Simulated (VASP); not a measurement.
Crystal: NaH.

```
Na H
1.0
    -3.44282    0.06660   -0.01544
    -0.11535    5.88327    0.09582
     1.70076   -1.15673   -8.79821
Na H
6 6
Direct
  0.26478 0.74181 0.49934
  0.74460 0.25116 0.50598
  0.07160 0.69520 0.14840
  0.57151 0.19314 0.16150
  0.41322 0.80876 0.83985
  0.92817 0.30493 0.84280
  0.48904 0.51288 0.00281
  0.00746 0.99074 0.99623
  0.85670 0.61809 0.67785
  0.31506 0.11393 0.66577
  0.68662 0.88783 0.32761
  0.15126 0.38154 0.33188
```

```yaml
Program: VASP 6.6.1
Task: relaxation of cell and atoms
Functional: PBE
Potentials_or_basis: VASP PAW PBE potentials, release 64 (Na_pv, H)
Cutoff: 600 eV
k_mesh: 4 × 2 × 4
Occupations: gaussian, width 0.1 eV
Spin: no spin polarisation
```

At the start: pressure -0.7 GPa; volume 14.83 Å³/atom.

Q: Where does the relaxation end?

A: Over 8 steps the energy falls by 8.2 meV/atom and the volume is 14.24 Å³/atom (-3.9 %); space group P1 (No. 1, to 0.1 Å) before, R-3m (No. 166, to 0.1 Å).

Step by step:
| step | energy change (eV) | largest force (eV/Å) | pressure (GPa) | volume (Å³) |
| --- | --- | --- | --- | --- |
| 1 | 0.0000 | 0.3030 | -0.73 | 177.92 |
| 2 | -0.0278 | 0.2475 | -0.57 | 176.19 |
| 3 | -0.0764 | 0.1295 | 0.04 | 171.01 |
| 4 | -0.0805 | 0.1328 | 0.31 | 169.00 |
| 5 | -0.0878 | 0.1010 | 0.20 | 169.70 |
| 6 | -0.0950 | 0.0427 | -0.05 | 171.34 |
| 7 | -0.0970 | 0.0333 | -0.05 | 171.20 |
| 8 | -0.0986 | 0.0228 | -0.03 | 170.91 |

Final structure:
```
Na H
1.0
    -3.37329    0.00151   -0.00270
    -0.00191    5.84721    0.00466
     1.67867   -0.98439   -8.66458
Na H
6 6
Direct
  0.25816 0.74719 0.49866
  0.74797 0.24807 0.50147
  0.07708 0.69541 0.16006
  0.57760 0.19640 0.16229
  0.42027 0.80678 0.83730
  0.91935 0.30655 0.83981
  0.49888 0.50040 0.00040
  0.99833 0.00221 0.00013
  0.83690 0.61167 0.66905
  0.33349 0.11127 0.66922
  0.66860 0.88671 0.32988
  0.16340 0.38735 0.33174
```

Caveat: the k points lie up to 0.54 Å⁻¹ apart in the final cell.

Timing: the PBE cell relaxation behind this (12 atoms in its input) took 5.7 min on one MPI rank of Intel Xeon 6975P-C (Granite Rapids). The command was `mpirun -np 1 vasp_std > vasp.out`. The host was shared with other jobs, which can slow a run.
